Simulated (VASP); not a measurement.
Wanted: the native input for a VASP 6.6.1 run.

```yaml
Task: single point
Functional: PBEsol
Potentials_or_basis: VASP PAW PBE potentials, release 64 (Cs_sv, Cl)
Cutoff: 500 eV
k_mesh: 6 × 6 × 6
Occupations: gaussian, width 0.01 eV
Spin: no spin polarisation
Dipole_correction: no
Further_INCAR_settings: ALGO = Normal; EDIFF = 1e-06; NBANDS = 15
```

The structure of CsCl lies in POSCAR:

```
CsCl
1.0
    4.0653446562      0.0000000000      0.0000000000
    0.0000000000      4.0653446562      0.0000000000
    0.0000000000      0.0000000000      4.0653446562
Cs Cl
1 1
Direct
   -0.0024598160     -0.0024598160     -0.0024598160
    0.5000000000      0.5000000000      0.5000000000
```

This cell differs from its parent crystal: atom 1 moved by [-0.01, -0.01, -0.01] A.

These files were run (other wordings do the same):

INCAR

```
  ALGO = Normal
  EDIFF = 1E-6
  ENCUT = 500
  GGA = PS
  GGA_COMPAT = F
  ISIF = 2
  ISMEAR = 0
  LASPH = T
  LCHARG = F
  LREAL = F
  LWAVE = F
  NBANDS = 15
  NELM = 120
  PREC = Accurate
  SIGMA = 0.01
```

KPOINTS

```
k-points
0
Gamma
  6 6 6
```

Potentials or basis: VASP PAW PBE potentials, release 64 (Cs_sv, Cl).

The run is started by

```console
$ cat potpaw_PBE.64/Cs_sv/POTCAR potpaw_PBE.64/Cl/POTCAR > POTCAR
$ mpirun -np 1 vasp_std > vasp.out
```

It gave:

The pressure is 0.1 GPa, the largest force is 0.016 eV/Å and the band gap on the k mesh is 5.21 eV, direct.

Caveat: the cell differs from its parent crystal (atom 1 moved by [-0.01, -0.01, -0.01] A); the PAW data sets were made with another functional, which shifts forces and pressure a little; spin-orbit coupling is left out, which moves the levels of the heavy elements.

Wall time 20 s on 1 thread of Intel(R) Xeon(R) Platinum 8259CL CPU @ 2.50GHz (Skylake/Cascade Lake) (shared host), peak memory 0.18 GiB.
